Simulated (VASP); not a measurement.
# Hf (P6_3/mmc) in VASP: single point with LDA

Aim: the single point of Hf with LDA.

Everything below comes from runs of VASP 6.6.1. Logs are shortened: lines on timing, memory, paths and dates and some standing lists are left out, and cuts for length are marked.

## Step 1: The cell of the first run

The structure is hexagonal, space group P6_3/mmc (No. 194). The conventional cell has a = 3.121 Å, b = 3.121 Å, c = 4.939 Å, α = 90.00°, β = 90.00°, γ = 120.00°. Within 4.0 Å of Hf (site symmetry -6m2) lie 12 Hf at 3.06 to 3.12 Å.

## Step 2: Single point, LDA

The input, INCAR:

```
SYSTEM = Hf
PREC = Accurate ; ENCUT = 500
EDIFF = 1E-6 ; ISMEAR = 0
SIGMA = 0.1 ; LREAL = .False.
LASPH = .True. ; NELM = 120
ALGO = Normal ; ISIF = 2
LWAVE = .False. ; LCHARG = .False.
NBANDS = 17 ; GGA_COMPAT = .False.
```

The input, KPOINTS:

```
Automatic mesh
0
Gamma
  15 15 8
  0 0 0
```

The input, POSCAR:

```
Hf
1.0
    3.1209296430      0.0000000000      0.0000000000
   -1.5604648215      2.7028043543      0.0000000000
    0.0000000000      0.0000000000      4.9386878255
Hf
2
Direct
    0.3333333333      0.6666666667      0.2500000000
    0.6666666667      0.3333333333      0.7500000000
```

Potentials or basis: VASP PAW LDA potentials, release 64 (Hf_pv).

Run with:

```bash
$ cat potpaw_LDA.64/Hf_pv/POTCAR > POTCAR
$ mpirun -np 1 vasp_std > vasp.out
```

OUTCAR:

```text
SYSTEM = Hf
   PREC = Accurate
   ENCUT = 500
   EDIFF = 1E-6
   ISMEAR = 0
   LREAL = .False.
   LASPH = .True.
   NELM = 120
   ISIF = 2

 ion  position               nearest neighbor table
   1  0.333  0.667  0.250-   2 3.06   2 3.06   2 3.06   2 3.06   2 3.06   2 3.06
   2  0.667  0.333  0.750-   1 3.06   1 3.06   1 3.06   1 3.06   1 3.06   1 3.06

  LATTYP: Found a hexagonal cell.
 ALAT       =     3.1209296430
 C/A-ratio  =     1.5824412564

  Lattice vectors:

 A1 = (   3.1209296430,   0.0000000000,   0.0000000000)
 A2 = (  -1.5604648215,   2.7028043543,   0.0000000000)
 A3 = (   0.0000000000,   0.0000000000,   4.9386878255)

Analysis of symmetry for initial positions (statically):
=====================================================================
 Subroutine PRICEL returns:
 Original cell was already a primitive cell.

 Routine SETGRP: Setting up the symmetry group for a
 hexagonal supercell.

 Subroutine GETGRP returns: Found 24 space group operations
 (whereof 12 operations were pure point group operations)
 out of a pool of 24 trial point group operations.

The static configuration has the point symmetry D_3d.
 The point group associated with its full space group is D_6h.

Analysis of symmetry for dynamics (positions and initial velocities):
=====================================================================
 Subroutine PRICEL returns:
 Original cell was already a primitive cell.

 Routine SETGRP: Setting up the symmetry group for a
 hexagonal supercell.

 Subroutine GETGRP returns: Found 24 space group operations
 (whereof 12 operations were pure point group operations)
 out of a pool of 24 trial point group operations.

The dynamic configuration has the point symmetry D_3d.
 The point group associated with its full space group is D_6h.

 Subroutine INISYM returns: Found 24 space group operations
 (whereof 12 operations are pure point group operations),
 and found     1 'primitive' translations

----------------------------------------------------------------------------------------

                                     Primitive cell

  volume of cell :      41.6591

  direct lattice vectors                    reciprocal lattice vectors
     3.120929643  0.000000000  0.000000000     0.320417348  0.184993042  0.000000000
    -1.560464822  2.702804354  0.000000000     0.000000000  0.369986084  0.000000000
     0.000000000  0.000000000  4.938687825     0.000000000  0.000000000  0.202482934

  length of vectors
     3.120929643  3.120929643  4.938687825     0.369986084  0.369986084  0.202482934

  position of ions in fractional coordinates (direct lattice)
     0.333333333  0.666666667  0.250000000
     0.666666667  0.333333333  0.750000000

  ion indices of the primitive-cell ions
   primitive index   ion index
                 1           1
                 2           2

----------------------------------------------------------------------------------------

 KPOINTS: Automatic mesh

Automatic generation of k-mesh.
 Grid dimensions read from file:
 generate k-points for:   15   15    8

 Generating k-lattice:

  Cartesian coordinates                     Fractional coordinates (reciprocal lattice)
     0.021361157  0.012332869  0.000000000     0.066666667  0.000000000  0.000000000
     0.000000000  0.024665739  0.000000000     0.000000000  0.066666667  0.000000000
     0.000000000  0.000000000  0.025310367     0.000000000  0.000000000  0.125000000

  Length of vectors
     0.024665739  0.024665739  0.025310367

  Shift w.r.t. Gamma in fractional coordinates (k-lattice)
     0.000000000  0.000000000  0.000000000

 Subroutine IBZKPT returns following result:
 ===========================================

 Found    135 irreducible k-points:

 Following reciprocal coordinates:
            Coordinates               Weight
  0.000000  0.000000  0.000000      1.000000
  0.066667 -0.000000  0.000000      6.000000
  0.133333  0.000000  0.000000      6.000000
  0.200000  0.000000  0.000000      6.000000
  0.266667  0.000000  0.000000      6.000000
  0.333333 -0.000000  0.000000      6.000000
[... 16 lines left out ...]
  0.333333  0.200000  0.000000     12.000000
  0.400000  0.200000  0.000000      6.000000
 [... further k-points ...]
   k-points           NKPTS =    135   k-points in BZ     NKDIM =    135   number of bands    NBANDS=     17
   number of dos      NEDOS =    301   number of ions     NIONS =      2
   total plane-waves  NPLWV =  20736
   dimension x,y,z NGX =    24 NGY =   24 NGZ =   36
   dimension x,y,z NGXF=    48 NGYF=   48 NGZF=   72
   ions per type =               2
   NGX,Y,Z   is equivalent  to a cutoff of  12.78, 12.78, 12.12 a.u.
   NGXF,Y,Z  is equivalent  to a cutoff of  25.57, 25.57, 24.24 a.u.
 SYSTEM =  Hf
   PREC   = accura    normal or accurate (medium, high low for compatibility)
   ISTART =      0    job   : 0-new  1-cont  2-samecut
   ICHARG =      2    charge: 1-file 2-atom 10-const
   ISPIN  =      1    spin polarized calculation?
   LNONCOLLINEAR =      F non collinear calculations
   LSORBIT =      F    spin-orbit coupling
   LASPH  =      T    aspherical Exc in radial PAW
   ENCUT  =  500.0 eV  36.75 Ry    6.06 a.u.   5.69  5.69  9.00*2*pi/ulx,y,z
   NELM   =    120;   NELMIN=  2; NELMDL= -5     # of ELM steps
   EDIFF  = 0.1E-05   stopping-criterion for ELM
   LREAL  =      F    real-space projection
   EDIFFG = 0.1E-04   stopping-criterion for IOM
   NSW    =      0    number of steps for IOM
   IBRION =     -1    ionic relax: 0-MD 1-quasi-New 2-CG
   NFREE  =      0    steps in history (QN), initial steepest desc. (CG)
   ISIF   =      2    stress and relaxation
   ISYM   =      2    0-nonsym 1-usesym 2-fastsym
   POTIM  = 0.5000    time-step for ionic-motion
   TEBEG  =    0.0;   TEEND  =   0.0 temperature during run
   PSTRESS=    0.0 pullay stress
   NELECT =      20.0000    total number of electrons
   NUPDOWN=      -1.0000    fix difference up-down
   EMIN   =  10.00;   EMAX   =-10.00  energy-range for DOS
   EFERMI =   0.00;   METHOD = LEGACY
   ISMEAR =     0;   SIGMA  =   0.10  broadening in eV -4-tet -1-fermi 0-gaus
   EFERMI_NEDOS =   21; number of points for ismear=-14 and -15
   IALGO  =     38    algorithm
   IMIX   =      4    mixing-type and parameters
     AMIX     =   0.40;   BMIX     =  1.00
     AMIX_MAG =   1.60;   BMIX_MAG =  1.00
  volume/ion in A,a.u.               =      20.83       140.56
  Fermi-wavevector in a.u.,A,eV,Ry     =   1.281882  2.422406 22.357391  1.643222
  Thomas-Fermi vector in A             =   2.414226
   LORBIT       =      0    0 simple, 1 ext, 2 COOP (PROOUT), +10 PAW based schemes
   GGA     = CA    functional components
   LHFCALC =     F    Hartree Fock is set to
   AEXX    =    0.0000 exact exchange contribution
   IVDW    =     0    specifies the selected vdW correction
   LEPSILON=     F    determine dielectric tensor
   LRPA    =     F    only Hartree local field effects (RPA)
 non-spin polarized calculation
 Gauss-broadening in eV      SIGMA  =   0.10
  energy-cutoff  :      500.00
  volume of cell :       41.66
 maximum number of plane-waves:      1087
 NGX is ok and might be reduce to    24

 number of electron      19.9999997 magnetization

 Free energy of the ion-electron system (eV)
  ---------------------------------------------------
  ext. energy  EPLUGINS =         0.00000000
  ---------------------------------------------------
  free energy    TOTEN  =       -21.39369174 eV

  energy without entropy =      -21.38594541  energy(sigma->0) =      -21.38981858

 E-fermi :   5.3205     XC(G=0): -11.7999

 val. band max:        5.3155483278   @ k =   0.0000   0.0000   0.3750
 cond. band min:       5.3452334871   @ k =   0.0667  -0.0000   0.2500
 fundamental gap:      0.0296851593
 Fermi energy:         5.3204694188

 k-point     1 :       0.0000    0.0000    0.0000
  band No.  band energies     occupation
      1     -25.6082      2.00000
      2     -24.6491      2.00000
      3     -24.6491      2.00000
      4     -24.4877      2.00000
      5     -24.4860      2.00000
      6     -24.4860      2.00000
[... 9 lines left out ...]
     16       7.9963      0.00000
     17      10.9410      0.00000

 k-point     2 :       0.0667   -0.0000    0.0000
  band No.  band energies     occupation
      1     -25.5933      2.00000
      2     -24.6815      2.00000
      3     -24.6600      2.00000
      4     -24.5204      2.00000
      5     -24.4945      2.00000
      6     -24.4902      2.00000
[... 9 lines left out ...]
     16       7.8538      0.00000
     17      11.0609      0.00000

 k-point     3 :       0.1333    0.0000    0.0000
  band No.  band energies     occupation
      1     -25.5500      2.00000
      2     -24.7733      2.00000
      3     -24.6899      2.00000
      4     -24.6158      2.00000
      5     -24.5149      2.00000
      6     -24.5026      2.00000
[... 9 lines left out ...]
     16       7.8434      0.00000
     17      11.3385      0.00000

 k-point     4 :       0.2000    0.0000    0.0000
  band No.  band energies     occupation
      1     -25.4819      2.00000
      2     -24.9083      2.00000
      3     -24.7511      2.00000
      4     -24.7325      2.00000
      5     -24.5492      2.00000
      6     -24.5222      2.00000
[... 9 lines left out ...]
     16       8.4692      0.00000
     17      11.6412      0.00000

 k-point     5 :       0.2667    0.0000    0.0000
  band No.  band energies     occupation
      1     -25.3954      2.00000
      2     -25.0629      2.00000
      3     -24.8997      2.00000
      4     -24.7795      2.00000
      5     -24.5967      2.00000
      6     -24.5460      2.00000
[... 9 lines left out ...]
     16       9.2904      0.00000
     17      11.8914      0.00000

 k-point     6 :       0.3333   -0.0000    0.0000
  band No.  band energies     occupation
      1     -25.2993      2.00000
      2     -25.2096      2.00000
      3     -25.0360      2.00000
      4     -24.8230      2.00000
      5     -24.6553      2.00000
      6     -24.5697      2.00000
[... 9 lines left out ...]
     16      10.2344      0.00000
     17      12.0650      0.00000

 k-point     7 :       0.4000    0.0000    0.0000
  band No.  band energies     occupation
      1     -25.3232      2.00000
      2     -25.2073      2.00000
      3     -25.1390      2.00000
      4     -24.8562      2.00000
      5     -24.7178      2.00000
      6     -24.5886      2.00000
[... 9 lines left out ...]
     16      11.1874      0.00000
     17      12.1677      0.00000

 k-point     8 :       0.4667    0.0000    0.0000
  band No.  band energies     occupation
      1     -25.3849      2.00000
      2     -25.1942      2.00000
      3     -25.1438      2.00000
      4     -24.8742      2.00000
      5     -24.7651      2.00000
      6     -24.5992      2.00000
[... 9 lines left out ...]
     16      12.1842      0.00000
     17      12.2140      0.00000
[... 203 lines left out ...]
      1     -25.2943      2.00000
      2     -25.1751      2.00000
      3     -25.1340      2.00000
      4     -24.9043      2.00000
      5     -24.7408      2.00000
      6     -24.6669      2.00000
[... 9 lines left out ...]
     16      11.8367      0.00000
     17      12.1207      0.00000

 k-point    20 :       0.4000    0.1333    0.0000
  band No.  band energies     occupation
      1     -25.3499      2.00000
      2     -25.1640      2.00000
      3     -25.1097      2.00000
      4     -24.9385      2.00000
      5     -24.7913      2.00000
      6     -24.6815      2.00000
[... 9 lines left out ...]
     16      11.8598      0.00000
     17      12.8206      0.00000

 k-point    21 :       0.2000    0.2000    0.0000
  band No.  band energies     occupation
      1     -25.2742      2.00000
      2     -25.1303      2.00000
      3     -25.1052      2.00000
      4     -24.8273      2.00000
      5     -24.6712      2.00000
      6     -24.6682      2.00000
[... 9 lines left out ...]
     16      11.0726      0.00000
     17      11.6708      0.00000

 k-point    22 :       0.2667    0.2000    0.0000
  band No.  band energies     occupation
      1     -25.2281      2.00000
      2     -25.1826      2.00000
      3     -25.1375      2.00000
      4     -24.9017      2.00000
      5     -24.7348      2.00000
      6     -24.7226      2.00000
[... 9 lines left out ...]
     16      11.6480      0.00000
     17      12.0909      0.00000

 k-point    23 :       0.3333    0.2000    0.0000
  band No.  band energies     occupation
      1     -25.2942      2.00000
      2     -25.1388      2.00000
      3     -25.0991      2.00000
      4     -24.9741      2.00000
      5     -24.7994      2.00000
      6     -24.7572      2.00000
[... 9 lines left out ...]
     16      11.6288      0.00000
     17      12.7098      0.00000

 k-point    24 :       0.4000    0.2000    0.0000
  band No.  band energies     occupation
      1     -25.3172      2.00000
      2     -25.1306      2.00000
      3     -25.0584      2.00000
      4     -25.0090      2.00000
      5     -24.8333      2.00000
      6     -24.7691      2.00000
[... 9 lines left out ...]
     16      11.6211      0.00000
     17      12.2488      0.00000

 [... further k-points ...]

------------------------ aborting loop because EDIFF is reached ----------------------------------------

  FORCE on cell =-STRESS in cart. coord.  units (eV):
  Direction    XX          YY          ZZ          XY          YZ          ZX
  --------------------------------------------------------------------------------------
  -------------------------------------------------------------------------------------
  Total        0.0214160      0.0214160      0.0161461      0.0000000      0.0000000      0.0000000
  in kB        0.8236410      0.8236410      0.6209663      0.0000000      0.0000000      0.0000000
  external PRESSURE =       0.7560827 kB  Pullay stress =       0.0000000 kB

 VOLUME and BASIS-vectors are now :
 -----------------------------------------------------------------------------
  energy-cutoff  :      500.00
  volume of cell :       41.66
      direct lattice vectors                 reciprocal lattice vectors
     3.120929643  0.000000000  0.000000000     0.320417348  0.184993042  0.000000000
    -1.560464822  2.702804354  0.000000000     0.000000000  0.369986084  0.000000000
     0.000000000  0.000000000  4.938687825     0.000000000  0.000000000  0.202482934

 POSITION                                       TOTAL-FORCE (eV/Angst)
 -----------------------------------------------------------------------------------
     -0.00000      1.80187      1.23467         0.000000     -0.000000      0.000000
      1.56046      0.90093      3.70402        -0.000000      0.000000      0.000000
 -----------------------------------------------------------------------------------
    total drift:                                0.000000     -0.000000      0.000000

  FREE ENERGIE OF THE ION-ELECTRON SYSTEM (eV)
  ---------------------------------------------------
  free  energy   TOTEN  =       -21.3936917399 eV

  energy  without entropy=      -21.3859454111  energy(sigma->0) =      -21.38981858
```

Wall time 54 s (1 thread of Intel Xeon 8481C, shared host); peak memory 0.19 GiB.

Results:

```
Free energy            : -21.3937 eV
Pressure               : 0.1 GPa
Band gap on the k mesh : zero (bands 10 and 11 overlap by 1.54 eV)
```

Caveat: spin-orbit coupling is left out, which moves the levels of the heavy elements.

The gap in the log of VASP goes by the Fermi energy; the results here count the filled bands.